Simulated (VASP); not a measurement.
# BiPt (P6_3/mmc) in VASP: a series of runs

Runs on BiPt. Level: LDA. Tasks: electric field gradients.

Program: VASP 6.6.1. These are calculated values, not measurements. Logs are shortened: lines on timing, memory, paths and dates and some standing lists are left out, and cuts for length are marked.

### Step 1. The cell of the first run

Symmetry: P6_3/mmc, No. 194, hexagonal system. The conventional cell has a = 4.301 Å, b = 4.301 Å, c = 5.472 Å, α = 90.00°, β = 90.00°, γ = 120.00°. Within 3.7 Å of Bi (site symmetry -6m2) lie 6 Pt at 2.83 Å and 6 Bi at 3.69 Å. Pt (site symmetry -3m) has 2 Pt at 2.74 Å and 6 Bi at 2.83 Å within 3.6 Å.

### Step 2. Electric field gradients, LDA (21.91 Å³/atom)

File INCAR:

```
SYSTEM = BiPt
  PREC = Accurate
  ENCUT = 430
  EDIFF = 1E-8
  ISMEAR = -1
  SIGMA = 0.05
  LREAL = .False.
  LASPH = .True.
  NELM = 120
  ALGO = Normal
  ISIF = 2
  LWAVE = .False.
  LCHARG = .False.
  LEFG = .True.
  NBANDS = 41
  GGA_COMPAT = .False.
```

File KPOINTS:

```
Automatic mesh
0
Gamma
  9 9 6
  0 0 0
```

File POSCAR:

```
BiPt
1.0
    4.3005686192      0.0000000000      0.0000000000
   -2.1502843097      3.7244016749      0.0000000000
    0.0000000000      0.0000000000      5.4716386588
Bi Pt
2 2
Direct
    0.3333333333      0.6666666667      0.2500000000
    0.6666666667      0.3333333333      0.7500000000
    0.0000000000      0.0000000000      0.0000000000
    0.0000000000      0.0000000000      0.5000000000
```

Potentials or basis: VASP PAW LDA potentials, release 64 (Bi_d, Pt_sv_GW).

On the command line:

```
$ cat potpaw_LDA.64/Bi_d/POTCAR potpaw_LDA.64/Pt_sv_GW/POTCAR > POTCAR
$ mpirun -np 1 vasp_std > vasp.out
```

OUTCAR:

```text
SYSTEM = BiPt
   PREC = Accurate
   ENCUT = 430
   EDIFF = 1E-8
   ISMEAR = -1
   LREAL = .False.
   LASPH = .True.
   NELM = 120
   ISIF = 2

 ion  position               nearest neighbor table
   1  0.333  0.667  0.250-   3 2.83   4 2.83   3 2.83   4 2.83   3 2.83   4 2.83   2 3.69   2 3.69
                             2 3.69   2 3.69   2 3.69   2 3.69
   2  0.667  0.333  0.750-   3 2.83   4 2.83   3 2.83   4 2.83   3 2.83   4 2.83   1 3.69   1 3.69
                             1 3.69   1 3.69   1 3.69   1 3.69
   3  0.000  0.000  0.000-   4 2.74   4 2.74   1 2.83   2 2.83   2 2.83   1 2.83   2 2.83   1 2.83

   4  0.000  0.000  0.500-   3 2.74   3 2.74   1 2.83   2 2.83   2 2.83   1 2.83   2 2.83   1 2.83

  LATTYP: Found a hexagonal cell.
 ALAT       =     4.3005686192
 C/A-ratio  =     1.2723058608

  Lattice vectors:

 A1 = (   4.3005686192,   0.0000000000,   0.0000000000)
 A2 = (  -2.1502843097,   3.7244016749,   0.0000000000)
 A3 = (   0.0000000000,   0.0000000000,   5.4716386588)

Analysis of symmetry for initial positions (statically):
=====================================================================
 Subroutine PRICEL returns:
 Original cell was already a primitive cell.

 Routine SETGRP: Setting up the symmetry group for a
 hexagonal supercell.

 Subroutine GETGRP returns: Found 24 space group operations
 (whereof 12 operations were pure point group operations)
 out of a pool of 24 trial point group operations.

The static configuration has the point symmetry D_3d.
 The point group associated with its full space group is D_6h.

Analysis of symmetry for dynamics (positions and initial velocities):
=====================================================================
 Subroutine PRICEL returns:
 Original cell was already a primitive cell.

 Routine SETGRP: Setting up the symmetry group for a
 hexagonal supercell.

 Subroutine GETGRP returns: Found 24 space group operations
 (whereof 12 operations were pure point group operations)
 out of a pool of 24 trial point group operations.

The dynamic configuration has the point symmetry D_3d.
 The point group associated with its full space group is D_6h.

 Subroutine INISYM returns: Found 24 space group operations
 (whereof 12 operations are pure point group operations),
[... 139 lines left out ...]

 Free energy of the ion-electron system (eV)
  ---------------------------------------------------
  ext. energy  EPLUGINS =         0.00000000
  ---------------------------------------------------
  free energy    TOTEN  =       -24.79843289 eV

  energy without entropy =      -24.77899219  energy(sigma->0) =      -24.78871254

 E-fermi :   9.2252     XC(G=0): -12.0103

 val. band max:        9.1991306805   @ k =   0.3333  -0.0000   0.3333
 cond. band min:       9.2288516597   @ k =   0.2222   0.0000   0.1667
 fundamental gap:      0.0297209792
 Fermi energy:         9.2252039117

 k-point     1 :       0.0000    0.0000    0.0000
  band No.  band energies     occupation
      1     -88.8610      2.00000
      2     -88.8473      2.00000
      3     -43.6030      2.00000
      4     -43.3730      2.00000
      5     -43.3730      2.00000
      6     -43.3444      2.00000
[... 1045 lines left out ...]
     40      17.4496      0.00000
     41      17.8505      0.00000

 [... further k-points ...]
[... 5 lines left out ...]
  --------------------------------------------------------------------------------------
  -------------------------------------------------------------------------------------
  Total        0.1944733      0.1944733     -0.2626323     -0.0000000      0.0000000      0.0000000
  in kB        3.5552546      3.5552546     -4.8013014     -0.0000000      0.0000000      0.0000000
  external PRESSURE =       0.7697359 kB  Pullay stress =       0.0000000 kB

 VOLUME and BASIS-vectors are now :
 -----------------------------------------------------------------------------
  energy-cutoff  :      430.00
  volume of cell :       87.64
      direct lattice vectors                 reciprocal lattice vectors
     4.300568619  0.000000000  0.000000000     0.232527391  0.134249752  0.000000000
    -2.150284310  3.724401675  0.000000000     0.000000000  0.268499503  0.000000000
     0.000000000  0.000000000  5.471638659     0.000000000  0.000000000  0.182760607

 POSITION                                       TOTAL-FORCE (eV/Angst)
 -----------------------------------------------------------------------------------
     -0.00000      2.48293      1.36791        -0.000000      0.000000      0.000000
      2.15028      1.24147      4.10373         0.000000     -0.000000      0.000000
      0.00000      0.00000      0.00000        -0.000000      0.000000      0.000000
      0.00000      0.00000      2.73582         0.000000      0.000000      0.000000
 -----------------------------------------------------------------------------------
    total drift:                               -0.000000      0.000000      0.000000

  FREE ENERGIE OF THE ION-ELECTRON SYSTEM (eV)
  ---------------------------------------------------
  free  energy   TOTEN  =       -24.7984328876 eV

  energy  without entropy=      -24.7789921922  energy(sigma->0) =      -24.78871254

 Electric field gradients (V/A^2)
---------------------------------------------------------------------
 ion       V_xx      V_yy      V_zz      V_xy      V_xz      V_yz
---------------------------------------------------------------------
   1      -9.704    -9.703    19.406     0.001    -0.000     0.000
   2      -9.704    -9.703    19.406     0.001     0.000    -0.000
   3      87.171    87.171  -174.342     0.000    -0.000     0.000
   4      87.171    87.171  -174.342     0.000     0.000    -0.000
---------------------------------------------------------------------

 Electric field gradients after diagonalization (V/A^2)
 (convention: |V_zz| > |V_xx| > |V_yy|)
----------------------------------------------------------------------
 ion       V_xx      V_yy      V_zz     asymmetry (V_yy - V_xx)/ V_zz
----------------------------------------------------------------------
   1      -9.704    -9.702    19.406       0.000
   2      -9.704    -9.702    19.406       0.000
   3      87.172    87.171  -174.342       0.000
   4      87.172    87.171  -174.342       0.000
----------------------------------------------------------------------

           NMR quadrupolar parameters

 Cq : quadrupolar parameter    Cq=e*Q*V_zz/h
 eta: asymmetry parameters     (V_yy - V_xx)/ V_zz
 Q  : nuclear electric quadrupole moment in mb (millibarn)
----------------------------------------------------------------------
 ion       Cq(MHz)       eta       Q (mb)
----------------------------------------------------------------------
   1       0.047       0.000       1.000
   2       0.047       0.000       1.000
   3      -0.422       0.000       1.000
   4      -0.422       0.000       1.000
----------------------------------------------------------------------
```

OSZICAR:

```text
N       E                     dE             d eps       ncg     rms          rms(c)
DAV:   1     0.980059137005E+03    0.98006E+03   -0.33320E+04  4248   0.184E+03
DAV:   2     0.885269842256E+02   -0.89153E+03   -0.86478E+03  4066   0.631E+02
DAV:   3    -0.217282103560E+02   -0.11026E+03   -0.10433E+03  4767   0.213E+02
DAV:   4    -0.274742597227E+02   -0.57460E+01   -0.56257E+01  4750   0.495E+01
DAV:   5    -0.276887713523E+02   -0.21451E+00   -0.21429E+00  5354   0.933E+00    0.104E+02
DAV:   6    -0.251173248935E+02    0.25714E+01   -0.14189E+01  5008   0.200E+01    0.564E+01
DAV:   7    -0.251556177332E+02   -0.38293E-01   -0.40208E+00  4789   0.155E+01    0.208E+01
DAV:   8    -0.247947051467E+02    0.36091E+00   -0.83689E-01  4733   0.594E+00    0.140E+00
DAV:   9    -0.248007560081E+02   -0.60509E-02   -0.11081E-01  4872   0.183E+00    0.818E-01
DAV:  10    -0.247987016124E+02    0.20544E-02   -0.65201E-03  4538   0.524E-01    0.363E-01
DAV:  11    -0.247984354517E+02    0.26616E-03   -0.18448E-03  4571   0.215E-01    0.956E-02
DAV:  12    -0.247984332805E+02    0.21712E-05   -0.65980E-05  5169   0.653E-02    0.469E-02
DAV:  13    -0.247984331717E+02    0.10881E-06   -0.93925E-06  4974   0.255E-02    0.385E-02
DAV:  14    -0.247984328866E+02    0.28514E-06   -0.89947E-07  4956   0.600E-03    0.833E-03
DAV:  15    -0.247984328876E+02   -0.10241E-08   -0.59298E-08  3842   0.172E-03
   1 F= -.24798433E+02 E0= -.24788713E+02  d E =-.194407E-01
```

Wall time 6.7 min (1 thread of AMD EPYC 7R43 (Zen 3), shared host); peak memory 0.2 GiB.

Results:

```
Free energy                             : -24.7984 eV
Pressure                                : 0.1 GPa
Band gap on the k mesh                  : zero (bands 33 and 34 overlap by 4.06 eV)
Largest electric field gradient by atom : Bi +19.4; Pt -174.3 V/Å²
```

Electric field gradients, principal values (V/Å²):
| atom | least | middle | greatest (by size) |
| --- | --- | --- | --- |
| 1 Bi | -9.702 | -9.704 | 19.406 |
| 2 Bi | -9.702 | -9.704 | 19.406 |
| 3 Pt | 87.171 | 87.172 | -174.342 |
| 4 Pt | 87.171 | 87.172 | -174.342 |

Caveat: without QUAD_EFG the Cq values of the log hold for a quadrupole moment of 1 mb, not for the nuclei; spin-orbit coupling is left out, which moves the levels of the heavy elements.

### Step 3. Electric field gradients, LDA (22.35 Å³/atom)

This run uses another cell than the first one, of 22.35 Å³/atom.

File INCAR:

```
ALGO = Normal
EDIFF = 1E-8
ENCUT = 430
GGA = CA
GGA_COMPAT = F
ISIF = 2
ISMEAR = -1
LASPH = T
LCHARG = F
LEFG = T
LREAL = F
LWAVE = F
NBANDS = 41
NELM = 120
PREC = Accurate
SIGMA = 0.05
```

File KPOINTS:

```
k-points
0
Gamma
  9 9 6
```

File POSCAR:

```
BiPt
1.0
    4.3293358197      0.0000000000      0.0000000000
   -2.1646679099      3.7493148014      0.0000000000
    0.0000000000      0.0000000000      5.5082393366
Bi Pt
2 2
Direct
    0.3333333333      0.6666666667      0.2500000000
    0.6666666667      0.3333333333      0.7500000000
    0.0000000000      0.0000000000      0.0000000000
    0.0000000000      0.0000000000      0.5000000000
```

Potentials or basis: VASP PAW LDA potentials, release 64 (Bi_d, Pt_sv_GW).

On the command line:

```
$ cat potpaw_LDA.64/Bi_d/POTCAR potpaw_LDA.64/Pt_sv_GW/POTCAR > POTCAR
$ mpirun -np 1 vasp_std > vasp.out
```

OUTCAR:

```text
EDIFF = 1E-8
   ENCUT = 430
   GGA = CA
   ISIF = 2
   ISMEAR = -1
   LASPH = T
   LREAL = F
   NELM = 120
   PREC = Accurate

 ion  position               nearest neighbor table
   1  0.333  0.667  0.250-   3 2.85   4 2.85   3 2.85   4 2.85   3 2.85   4 2.85   2 3.72   2 3.72
                             2 3.72   2 3.72   2 3.72   2 3.72
   2  0.667  0.333  0.750-   3 2.85   4 2.85   3 2.85   4 2.85   3 2.85   4 2.85   1 3.72   1 3.72
                             1 3.72   1 3.72   1 3.72   1 3.72
   3  0.000  0.000  0.000-   4 2.75   4 2.75   1 2.85   2 2.85   2 2.85   1 2.85   2 2.85   1 2.85

   4  0.000  0.000  0.500-   3 2.75   3 2.75   1 2.85   2 2.85   2 2.85   1 2.85   2 2.85   1 2.85

  LATTYP: Found a hexagonal cell.
 ALAT       =     4.3293358197
 C/A-ratio  =     1.2723058608

  Lattice vectors:

 A1 = (   4.3293358197,   0.0000000000,   0.0000000000)
 A2 = (  -2.1646679099,   3.7493148014,   0.0000000000)
 A3 = (   0.0000000000,   0.0000000000,   5.5082393366)

Analysis of symmetry for initial positions (statically):
=====================================================================
 Subroutine PRICEL returns:
 Original cell was already a primitive cell.
[... 1264 lines left out ...]
      0.00000      0.00000      0.00000         0.000000      0.000000      0.000000
      0.00000      0.00000      2.75412         0.000000      0.000000      0.000000
 -----------------------------------------------------------------------------------
    total drift:                               -0.000000      0.000000      0.000000

  FREE ENERGIE OF THE ION-ELECTRON SYSTEM (eV)
  ---------------------------------------------------
  free  energy   TOTEN  =       -24.8007546981 eV

  energy  without entropy=      -24.7806823268  energy(sigma->0) =      -24.79071851

 Electric field gradients (V/A^2)
---------------------------------------------------------------------
 ion       V_xx      V_yy      V_zz      V_xy      V_xz      V_yz
---------------------------------------------------------------------
   1      -6.998    -6.997    13.995     0.000    -0.000     0.000
   2      -6.998    -6.997    13.995     0.000     0.000    -0.000
   3      84.900    84.900  -169.800     0.000    -0.000     0.000
   4      84.900    84.900  -169.800     0.000     0.000    -0.000
---------------------------------------------------------------------

 Electric field gradients after diagonalization (V/A^2)
 (convention: |V_zz| > |V_xx| > |V_yy|)
----------------------------------------------------------------------
 ion       V_xx      V_yy      V_zz     asymmetry (V_yy - V_xx)/ V_zz
----------------------------------------------------------------------
   1      -6.998    -6.997    13.995       0.000
   2      -6.998    -6.997    13.995       0.000
   3      84.901    84.900  -169.800       0.000
   4      84.901    84.900  -169.800       0.000
----------------------------------------------------------------------

           NMR quadrupolar parameters

 Cq : quadrupolar parameter    Cq=e*Q*V_zz/h
 eta: asymmetry parameters     (V_yy - V_xx)/ V_zz
 Q  : nuclear electric quadrupole moment in mb (millibarn)
----------------------------------------------------------------------
 ion       Cq(MHz)       eta       Q (mb)
----------------------------------------------------------------------
   1       0.034       0.000       1.000
   2       0.034       0.000       1.000
   3      -0.411       0.000       1.000
   4      -0.411       0.000       1.000
----------------------------------------------------------------------
```

OSZICAR:

```text
N       E                     dE             d eps       ncg     rms          rms(c)
DAV:   1     0.972957897588E+03    0.97296E+03   -0.33590E+04  4272   0.183E+03
DAV:   2     0.881226813878E+02   -0.88484E+03   -0.85904E+03  4072   0.626E+02
DAV:   3    -0.216079986823E+02   -0.10973E+03   -0.10388E+03  4781   0.211E+02
DAV:   4    -0.274935388991E+02   -0.58855E+01   -0.57326E+01  4764   0.490E+01
DAV:   5    -0.277145713462E+02   -0.22103E+00   -0.22074E+00  5316   0.925E+00    0.102E+02
DAV:   6    -0.251555129969E+02    0.25591E+01   -0.14631E+01  4881   0.201E+01    0.560E+01
DAV:   7    -0.252040232846E+02   -0.48510E-01   -0.44023E+00  4737   0.160E+01    0.207E+01
DAV:   8    -0.247957902596E+02    0.40823E+00   -0.95020E-01  4727   0.628E+00    0.151E+00
DAV:   9    -0.248032912641E+02   -0.75010E-02   -0.12396E-01  4892   0.190E+00    0.850E-01
DAV:  10    -0.248010929176E+02    0.21983E-02   -0.64658E-03  4510   0.517E-01    0.384E-01
DAV:  11    -0.248007531960E+02    0.33972E-03   -0.21077E-03  4595   0.227E-01    0.784E-02
DAV:  12    -0.248007551224E+02   -0.19264E-05   -0.64584E-05  5133   0.624E-02    0.524E-02
DAV:  13    -0.248007550771E+02    0.45260E-07   -0.92088E-06  5185   0.272E-02    0.452E-02
DAV:  14    -0.248007547049E+02    0.37222E-06   -0.11634E-06  4951   0.728E-03    0.172E-03
DAV:  15    -0.248007547031E+02    0.18354E-08   -0.14348E-07  4158   0.236E-03    0.398E-03
DAV:  16    -0.248007546981E+02    0.49604E-08   -0.62265E-09  2649   0.643E-04
   1 F= -.24800755E+02 E0= -.24790719E+02  d E =-.200724E-01
```

stdout:

```text
POSCAR found type information on POSCAR BiPt
 POSCAR found :  2 types and       4 ions
 scaLAPACK will be used
 LDA part: xc-table for (Slater(with rela. corr.)+CA(PZ))
 , standard interpolation
 POSCAR, INCAR and KPOINTS ok, starting setup
 FFT: planning ... GRIDC
 FFT: planning ... GRID_SOFT
 FFT: planning ... GRID
 WAVECAR not read
 entering main loop
ion   1

ion   2

ion   3

ion   4
```

Wall time 68 s (1 thread of Intel Xeon 6975P-C (Granite Rapids), shared host); peak memory 0.24 GiB.

Results:

* Free energy: -24.8008 eV
* Pressure: -2.5 GPa
* Band gap on the k mesh: zero (bands 33 and 34 overlap by 3.95 eV)
* Largest electric field gradient by atom: Bi +14.0; Pt -169.8 V/Å²

Stress tensor (GPa, compression positive):
```
-2.18  0.00  0.00
 0.00 -2.18  0.00
 0.00  0.00 -3.27
```

Levels at points of the mesh, in eV from the Fermi level:
```csv
k point,band 30,band 31,band 32,band 33,band 34,band 35,band 36,band 37
"(0.00, 0.00, 0.00)",-1.69,0.31,0.31,1.03,1.92,2.34,2.86,3.50
"(0.00, 0.00, 0.50)",-3.09,-1.64,-1.64,2.46,2.46,2.46,2.46,4.84
```

Electric field gradients, principal values (V/Å²):
| atom | least | middle | greatest (by size) |
| --- | --- | --- | --- |
| 1 Bi | -6.997 | -6.998 | 13.995 |
| 2 Bi | -6.997 | -6.998 | 13.995 |
| 3 Pt | 84.900 | 84.901 | -169.800 |
| 4 Pt | 84.900 | 84.901 | -169.800 |

Caveat: without QUAD_EFG the Cq values of the log hold for a quadrupole moment of 1 mb, not for the nuclei; spin-orbit coupling is left out, which moves the levels of the heavy elements.

(Part 1 of 2 ends here.)

The gap in the log of VASP goes by the Fermi energy; the results here count the filled bands.